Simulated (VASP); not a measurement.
A run of VASP 6.6.1 is set up as follows.

Contents of INCAR:

```
SYSTEM = HfSi2
ALGO = Normal
EDIFF = 1E-6
ENCUT = 500
GGA = PS
GGA_COMPAT = .FALSE.
ISIF = 2
ISMEAR = 0
LASPH = .TRUE.
LCHARG = .TRUE.
LELF = .TRUE.
LREAL = .FALSE.
LVHAR = .TRUE.
LWAVE = .FALSE.
NBANDS = 111
NELM = 120
PREC = Accurate
SIGMA = 0.1
```

File KPOINTS:

```
k-points
0
G
  4 3 4
  0 0 0
```

The input POSCAR:

```
HfSi2
1.0
    3.6500013609      0.0000000000     -7.2722040877
    7.3000027217      0.0000000000      3.6361020438
    1.8250006804     -7.1724995419     -3.6361020438
Hf Si
10 20
Direct
    0.4046964275      0.3500000000      0.7906071451
    0.0046964275      0.5500000000      0.7906071451
    0.6046964275      0.7500000000      0.7906071451
    0.2046964275      0.9500000000      0.7906071451
    0.8046964275      0.1500000000      0.7906071451
    0.3953035725      0.2500000000      0.2093928549
    0.9953035725      0.4500000000      0.2093928549
    0.5953035725      0.6500000000      0.2093928549
    0.1953035725      0.8500000000      0.2093928549
    0.7953035725      0.0500000000      0.2093928549
    0.7448176376      0.3500000000      0.1103647248
    0.3448176376      0.5500000000      0.1103647248
    0.9448176376      0.7500000000      0.1103647248
    0.5448176376      0.9500000000      0.1103647248
    0.1448176376      0.1500000000      0.1103647248
    0.0551823624      0.2500000000      0.8896352752
    0.6551823624      0.4500000000      0.8896352752
    0.2551823624      0.6500000000      0.8896352752
    0.8551823624      0.8500000000      0.8896352752
    0.4551823624      0.0500000000      0.8896352752
    0.0497805134      0.3500000000      0.5004389731
    0.6497805134      0.5500000000      0.5004389731
    0.2497805134      0.7500000000      0.5004389731
    0.8497805134      0.9500000000      0.5004389731
    0.4497805134      0.1500000000      0.5004389731
    0.7502194866      0.2500000000      0.4995610269
    0.3502194866      0.4500000000      0.4995610269
    0.9502194866      0.6500000000      0.4995610269
    0.5502194866      0.8500000000      0.4995610269
    0.1502194866      0.0500000000      0.4995610269
```

Potentials or basis: VASP PAW PBE potentials, release 64 (Hf_pv, Si).

The run is started by

```bash
$ cat potpaw_PBE.64/Hf_pv/POTCAR potpaw_PBE.64/Si/POTCAR > POTCAR
$ mpirun -np 1 vasp_std > vasp.out
```

Question: Estimate the pressure.

Answer: 0.4 GPa.

Question: Predict the band gap on the k mesh.

Answer: Zero (bands 90 and 91 overlap by 0.65 eV).

Question: Estimate the largest force.

Answer: 0.038 eV/Å.

Forces on the atoms (eV/Å):
```
Hf   0.000 -0.038  0.000
Hf   0.000 -0.038  0.000
Hf   0.000 -0.038  0.000
Hf   0.000 -0.038  0.000
Hf   0.000 -0.038  0.000
Hf   0.000  0.038  0.000
Hf   0.000  0.038  0.000
Hf   0.000  0.038  0.000
Hf   0.000  0.038  0.000
Hf   0.000  0.038  0.000
Si   0.000  0.038  0.000
Si   0.000  0.038  0.000
Si   0.000  0.038  0.000
Si   0.000  0.038  0.000
Si   0.000  0.038  0.000
Si   0.000 -0.038  0.000
Si   0.000 -0.038  0.000
Si   0.000 -0.038  0.000
Si   0.000 -0.038  0.000
Si   0.000 -0.038  0.000
Si   0.000  0.018  0.000
Si   0.000  0.018  0.000
Si   0.000  0.018  0.000
Si   0.000  0.018  0.000
Si   0.000  0.018  0.000
Si   0.000 -0.018  0.000
Si   0.000 -0.018  0.000
Si   0.000 -0.018  0.000
Si   0.000 -0.018  0.000
Si   0.000 -0.018  0.000
```

Caveat: the PAW data sets were made with another functional, which shifts forces and pressure a little; spin-orbit coupling is left out, which moves the levels of the heavy elements.

Timing: the PBEsol single point behind this (30 atoms in its input) needed 12 min on one MPI rank of Intel Xeon 6975P-C (Granite Rapids). The host was shared with other jobs.
